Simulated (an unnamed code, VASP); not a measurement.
**ZrO2 in VASP and in the unnamed code**

```xyz
3
Lattice="0.0000 2.5320 2.5320 2.5320 0.0000 2.5320 2.5320 2.5320 0.0000" Properties=species:S:1:pos:R:3 pbc="T T T"
Zr    0.0000    0.0000    0.0000
O     1.2660    1.2660    1.2660
O     3.7980    3.7980    3.7980
```

Change from the starting cell: hydrostatic strain -0.5%.

Alike in both runs: task single point; functional r2SCAN; k mesh 8 × 8 × 8; no spin polarisation.

|  | VASP | unnamed code |
| --- | --- | --- |
| version | VASP 6.6.1 | unnamed code |
| potentials or method | VASP PAW PBE potentials, release 64 (Zr_sv, O) | plane waves, PAW |
| plane-wave cutoff (eV) | 660 | 500 |
| occupations | gaussian, width 0.01 eV | fixed |
| valence electrons in the cell | 24 | 24 |

The unnamed code gave:

- gap on the k mesh at the Fermi level (eV): 3.93
- pressure (GPa): 4.0

Problem. Which values does VASP return?

Solution. gap on the k mesh at the Fermi level (eV): 3.92; pressure (GPa): 4.0.

VASP's potentials were made for PBE, not for r2SCAN.

Cost of the runs:

- unnamed code: 4.9 s of wall time on 2 threads (processor not recorded), started by `dft run input.yaml --threads 2 --pin off --max-ram 2211MiB --backend cpu --events-out ev --progress --plain --runs-dir out`.

Each time is that of a single run on a shared host, so it is rough. A time includes anything else that the run computed. The unnamed code was a development build.
